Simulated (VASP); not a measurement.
Here is a VASP 6.6.1 calculation.

Contents of INCAR:

```
PREC = Accurate
ENCUT = 500
EDIFF = 1E-6
ISMEAR = -1
SIGMA = 0.1
LREAL = F
LASPH = T
NELM = 120
ALGO = Normal
ISIF = 2
LWAVE = F
LCHARG = F
GGA = PS
NBANDS = 12
GGA_COMPAT = F
```

File KPOINTS:

```
Automatic mesh
0
Gamma
  4 4 4
```

POSCAR

```
Au
1.0
    5.4725400000      0.0000000000      0.0000000000
    0.0000000000      5.4725400000      0.0000000000
    0.0000000000      0.0000000000      5.4725400000
Au
1
Direct
    0.0000000000      0.0000000000      0.0000000000
```

Potentials or basis: VASP PAW PBE potentials, release 64 (Au).

Run with:

```console
$ cat potpaw_PBE.64/Au/POTCAR > POTCAR
$ mpirun -np 1 vasp_std > vasp.out
```

What does it give for the pressure?

-0.2 GPa.

Caveat: the PAW data sets were made with another functional, which shifts forces and pressure a little.

Cost: the PBEsol single point behind this took 18 s (wall time) on one MPI rank of Intel Xeon 8259CL. The host was shared with other jobs, which can slow a run.
